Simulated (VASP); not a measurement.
# Tl3Cu (P4/mmm) in VASP: a series of runs, part 2 of 2

VASP 6.6.1.

### 5 Relaxation of the atoms, PBE

This run uses another cell than the first one, of 27.30 Å³/atom.

INCAR reads:

```
  PREC = Accurate
  ENCUT = 520
  EDIFF = 1E-6
  ISMEAR = -1
  SIGMA = 0.05
  LREAL = F
  LASPH = T
  NELM = 100
  ALGO = Normal
  ISIF = 2
  LWAVE = F
  LCHARG = F
  GGA = PE
  IBRION = 2
  NSW = 60
  EDIFFG = -0.01
```

KPOINTS reads:

```
regular mesh
0
Gamma
  5 5 5
```

POSCAR reads:

```
Tl3Cu
1.0
    4.8113379600      0.0000000000      0.0000000000
    0.0000000000      4.8113379600      0.0000000000
    0.0000000000      0.0000000000      4.7169980000
Tl Cu
3 1
Direct
    0.5000000000      0.5000000000      0.0000000000
    0.5000000000      0.0000000000      0.5000000000
    0.0000000000      0.5000000000      0.5000000000
    0.0000000000      0.0000000000      0.0000000000
```

Potentials or basis: VASP PAW PBE potentials, release 64 (Tl_d, Cu).

Command:

```bash
cat potpaw_PBE.64/Tl_d/POTCAR potpaw_PBE.64/Cu/POTCAR > POTCAR
mpirun -np 1 vasp_std > vasp.out
```

OUTCAR:

```text
PREC = Accurate
   ENCUT = 520
   EDIFF = 1E-6
   ISMEAR = -1
   LREAL = F
   LASPH = T
   NELM = 100
   ISIF = 2
   GGA = PE
   IBRION = 2
   NSW = 60
   EDIFFG = -0.01

 ion  position               nearest neighbor table
   1  0.500  0.500  0.000-   2 3.37   3 3.37   2 3.37   3 3.37   2 3.37   2 3.37   3 3.37   3 3.37
                             4 3.40   4 3.40   4 3.40   4 3.40
   2  0.500  0.000  0.500-   1 3.37   4 3.37   1 3.37   4 3.37   1 3.37   1 3.37   4 3.37   4 3.37
                             3 3.40   3 3.40   3 3.40   3 3.40
   3  0.000  0.500  0.500-   1 3.37   4 3.37   1 3.37   4 3.37   4 3.37   4 3.37   1 3.37   1 3.37
                             2 3.40   2 3.40   2 3.40   2 3.40
   4  0.000  0.000  0.000-   2 3.37   3 3.37   2 3.37   3 3.37   3 3.37   3 3.37   2 3.37   2 3.37
                             1 3.40   1 3.40   1 3.40   1 3.40

  LATTYP: Found a simple tetragonal cell.
 ALAT       =     4.8113379600
 C/A-ratio  =     0.9803921569

  Lattice vectors:

 A1 = (   4.8113379600,   0.0000000000,   0.0000000000)
 A2 = (   0.0000000000,   4.8113379600,   0.0000000000)
 A3 = (   0.0000000000,   0.0000000000,   4.7169980000)

Analysis of symmetry for initial positions (statically):
=====================================================================
 Subroutine PRICEL returns:
 Original cell was already a primitive cell.

 Routine SETGRP: Setting up the symmetry group for a
 simple tetragonal supercell.

 Subroutine GETGRP returns: Found 16 space group operations
 (whereof 16 operations were pure point group operations)
 out of a pool of 16 trial point group operations.

The static configuration has the point symmetry D_4h.

Analysis of symmetry for dynamics (positions and initial velocities):
=====================================================================
 Subroutine PRICEL returns:
 Original cell was already a primitive cell.

 Routine SETGRP: Setting up the symmetry group for a
 simple tetragonal supercell.

[... 122 lines left out ...]
  volume/ion in A,a.u.               =      27.30       184.22
  Fermi-wavevector in a.u.,A,eV,Ry     =   1.261825  2.384503 21.663218  1.592202
  Thomas-Fermi vector in A             =   2.395264
   LORBIT       =      0    0 simple, 1 ext, 2 COOP (PROOUT), +10 PAW based schemes
   GGA     = PE    functional components
   LHFCALC =     F    Hartree Fock is set to
   AEXX    =    0.0000 exact exchange contribution
   IVDW    =     0    specifies the selected vdW correction
   LEPSILON=     F    determine dielectric tensor
   LRPA    =     F    only Hartree local field effects (RPA)
 conjugate gradient relaxation of ions
 non-spin polarized calculation
  energy-cutoff  :      520.00
  volume of cell :      109.19
 maximum number of plane-waves:      2959
 NGX is ok and might be reduce to    36

 number of electron      50.0000037 magnetization

 Free energy of the ion-electron system (eV)
  ---------------------------------------------------
  ext. energy  EPLUGINS =         0.00000000
  ---------------------------------------------------
  free energy    TOTEN  =        -9.26191526 eV

  energy without entropy =       -9.25304053  energy(sigma->0) =       -9.25747790

 E-fermi :   5.6917     XC(G=0):  -9.9820

 val. band max:        5.4485330489   @ k =   0.4000   0.2000   0.2000
 cond. band min:       5.7767560101   @ k =   0.4000   0.2000   0.4000
 fundamental gap:      0.3282229612
 Fermi energy:         5.6917225691

 k-point     1 :       0.0000    0.0000    0.0000
  band No.  band energies     occupation
      1      -6.3388      2.00000
      2      -6.2943      2.00000
      3      -6.2943      2.00000
      4      -6.2675      2.00000
      5      -6.0408      2.00000
      6      -6.0142      2.00000
[... 583 lines left out ...]
     29      12.7981      0.00000
     30      13.0559      0.00000

------------------------ aborting loop because EDIFF is reached ----------------------------------------

  FORCE on cell =-STRESS in cart. coord.  units (eV):
  Direction    XX          YY          ZZ          XY          YZ          ZX
  --------------------------------------------------------------------------------------
  -------------------------------------------------------------------------------------
  Total       -0.9987221     -0.9987221     -0.6019314      0.0000000      0.0000000      0.0000000
  in kB      -14.6540545    -14.6540545     -8.8320226      0.0000000      0.0000000      0.0000000
  external PRESSURE =     -12.7133772 kB  Pullay stress =       0.0000000 kB

 VOLUME and BASIS-vectors are now :
 -----------------------------------------------------------------------------
  energy-cutoff  :      520.00
  volume of cell :      109.19
      direct lattice vectors                 reciprocal lattice vectors
     4.811337960  0.000000000  0.000000000     0.207842394  0.000000000  0.000000000
     0.000000000  4.811337960  0.000000000     0.000000000  0.207842394  0.000000000
     0.000000000  0.000000000  4.716998000     0.000000000  0.000000000  0.211999242

 POSITION                                       TOTAL-FORCE (eV/Angst)
 -----------------------------------------------------------------------------------
      2.40567      2.40567      0.00000         0.000000      0.000000      0.000000
      2.40567      0.00000      2.35850         0.000000      0.000000      0.000000
      0.00000      2.40567      2.35850         0.000000      0.000000      0.000000
      0.00000      0.00000      0.00000         0.000000      0.000000      0.000000
 -----------------------------------------------------------------------------------
    total drift:                                0.000000      0.000000      0.000000

  FREE ENERGIE OF THE ION-ELECTRON SYSTEM (eV)
  ---------------------------------------------------
  free  energy   TOTEN  =        -9.2619152637 eV

  energy  without entropy=       -9.2530405266  energy(sigma->0) =       -9.25747790

 reached required accuracy - stopping structural energy minimisation
```

CONTCAR:

```text
Tl3Cu
   1.00000000000000
     4.8113379600000004    0.0000000000000000    0.0000000000000000
     0.0000000000000000    4.8113379600000004    0.0000000000000000
     0.0000000000000000    0.0000000000000000    4.7169980000000002
  Tl              Cu
     3     1
Direct
     0.5000000000000000    0.5000000000000000    0.0000000000000000
     0.5000000000000000    0.0000000000000000    0.5000000000000000
     0.0000000000000000    0.5000000000000000    0.5000000000000000
     0.0000000000000000    0.0000000000000000    0.0000000000000000

  0.00000000E+00  0.00000000E+00  0.00000000E+00
  0.00000000E+00  0.00000000E+00  0.00000000E+00
  0.00000000E+00  0.00000000E+00  0.00000000E+00
  0.00000000E+00  0.00000000E+00  0.00000000E+00
```

It took 57 s on 1 thread of Intel Xeon 8481C, shared host; peak memory 0.23 GiB.

Results:

| Quantity | Value |
| --- | --- |
| Free energy | -9.2619 eV |
| Pressure after relaxing | -1.3 GPa |
| Band gap on the k mesh | zero (bands 25 and 26 overlap by 2.40 eV) |

Final structure:
```
Tl Cu
1.0
     4.81134    0.00000    0.00000
     0.00000    4.81134    0.00000
     0.00000    0.00000    4.71700
Tl Cu
3 1
Cartesian
  2.4057 2.4057 0.0000
  2.4057 0.0000 2.3585
  0.0000 2.4057 2.3585
  0.0000 0.0000 0.0000
```

Levels at points of the mesh, in eV from the Fermi level:
| k point | band 23 | band 24 | band 25 | band 26 | band 27 | band 28 |
| --- | --- | --- | --- | --- | --- | --- |
| (0.00, 0.00, 0.00) | -1.79 | -1.38 | -1.38 | -1.18 | 0.46 | 4.55 |

Caveat: spin-orbit coupling is left out, which moves the levels of the heavy elements.

### 6 The runs side by side

| cell | gap on the mesh (eV) | pressure (GPa) |
| --- | --- | --- |
| atoms relaxed from a = 4.764, b = 4.764, c = 4.717 Å, 4 atoms | none | -0.7 |
| atoms relaxed from a = 4.623, b = 4.623, c = 4.717 Å, 4 atoms | none | 1.5 |
| atoms relaxed from a = 4.906, b = 4.906, c = 4.717 Å, 4 atoms | none | -2.2 |
| atoms relaxed from a = 4.811, b = 4.811, c = 4.717 Å, 4 atoms | none | -1.3 |

Alike in all rows: task relaxation of the atoms; level PBE; potentials or basis VASP PAW PBE potentials, release 64 (Tl_d, Cu); no spin polarisation; k mesh 5 × 5 × 5; cutoff (eV) 520; smearing fermi-dirac 0.05 eV.

Caveats: spin-orbit coupling is left out, which moves the levels of the heavy elements.

Absolute energies hang on the potentials; compare differences alone.

The gap in the log of VASP goes by the Fermi energy; the results here count the filled bands.